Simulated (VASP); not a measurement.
Set up this calculation in VASP 6.6.1, as the native input.

```yaml
Task: single point
Functional: PBE
Potentials_or_basis: VASP PAW PBE potentials, release 64 (Sr_sv, Ta_pv)
Cutoff: 500 eV
k_mesh: 3 × 3 × 6
Occupations: gaussian, width 0.1 eV
Spin: no spin polarisation
Dipole_correction: no
Further_INCAR_settings: ALGO = Normal; EDIFF = 1e-06; NBANDS = 22
```

The structure of Sr2Ta lies in POSCAR:

```
Sr2Ta
1.0
    5.8115634531      0.0000000000      0.0000000000
   -2.9057817265      5.0329615861      0.0000000000
    0.0000000000      0.0000000000      3.1333576083
Sr Ta
2 1
Direct
    0.3333333333      0.6666666667      0.5000000000
    0.6666666667      0.3333333333      0.5000000000
    0.0000000000      0.0000000000      0.0000000000
```

These files were run (other wordings do the same):

INCAR

```
SYSTEM = Sr2Ta
PREC = Accurate ; ENCUT = 500
EDIFF = 1E-6 ; ISMEAR = 0
SIGMA = 0.1 ; LREAL = .False.
LASPH = .True. ; NELM = 120
ALGO = Normal ; ISIF = 2
LWAVE = .False. ; LCHARG = .False.
GGA = PE ; NBANDS = 22
GGA_COMPAT = .False.
```

KPOINTS

```
regular mesh
0
Gamma
  3 3 6
  0 0 0
```

Potentials or basis: VASP PAW PBE potentials, release 64 (Sr_sv, Ta_pv).

The run is started by

```sh
$ cat potpaw_PBE.64/Sr_sv/POTCAR potpaw_PBE.64/Ta_pv/POTCAR > POTCAR
$ mpirun -np 1 vasp_std > vasp.out
```

It gave:

- Pressure: 0.1 GPa
- Band gap on the k mesh: zero (an odd number of electrons rules out a gap without spin polarisation)

Caveat: the k points lie up to 0.42 Å⁻¹ apart, too coarse for converged energies and pressures of a metal; spin-orbit coupling is left out, which moves the levels of the heavy elements.

Run time: 24 s on 1 thread of Intel Xeon 8481C (shared host), peak memory 0.2 GiB.
